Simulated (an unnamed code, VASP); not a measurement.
## Two plane-wave programs on AlRu

```
CELL_PARAMETERS angstrom
2.93776 0.02248 -0.00761
0.02248 2.95944 0.01955
-0.00761 0.01955 2.95178
ATOMIC_POSITIONS crystal
Al 0.05637 0.05800 0.87033
Ru 0.44363 0.44200 0.62967
```

Change from the starting cell: all atoms moved at random, sigma 0.4 Å a component, cell strained at random, sigma 0.01.

Alike in both runs: task single point; functional LDA; k mesh 12 × 12 × 12; occupations gaussian, width 0.15 eV; no spin polarisation.

```csv
,VASP,unnamed code
version,VASP 6.6.1,unnamed code
potentials or method,"VASP PAW LDA potentials, release 64 (Al, Ru_pv)","scalar-relativistic, plane waves, PAW"
plane-wave cutoff (eV),520,420
valence electrons in the cell,17,19
```

```csv
,VASP,unnamed code,unnamed code less VASP
gap on the k mesh at the Fermi level (eV),none,none,-
pressure (GPa),80.5,78.6,-1.87
"traceless stress, the component that is largest in VASP (GPa)",57.90,56.96,-0.940
rms of the force components (eV/Å),11.049,10.879,-0.1691
```

LDA's correlation is that of Perdew and Zunger in VASP and of Perdew and Wang (1992) in the unnamed code. Atom by atom the forces differ by 0.170 eV/Å (rms over components). A gap of «none» marks a metal or a gap that the smearing closes. Both programs put the cell under a high pressure, so it lies far from rest at this level. VASP's potentials hold 17 valence electrons a cell and the unnamed code's 19, so a difference there can come from the potentials and not from the codes.

Noted on VASP's run: the cell as given lies far from equilibrium.

How long it took:

|  | VASP | unnamed code |
| --- | --- | --- |
| wall time | not given | 24 s |
| run on | 1 core | 1 thread |
| processor | AMD EPYC 9R45 (Zen 5) | Intel Xeon Platinum 8259CL (Skylake/Cascade Lake) |
| launch command | `mpirun -np 1 vasp_std > vasp.out` | `dft run input.yaml --threads 1 --pin off --max-ram 2560MiB --backend cpu --events-out ev --progress --plain --runs-dir out` |

Each run was timed once on a host shared with other jobs, which can slow it. A run may also have computed things that aren't shown. The unnamed code was a development build. These times show the scale of the cost.
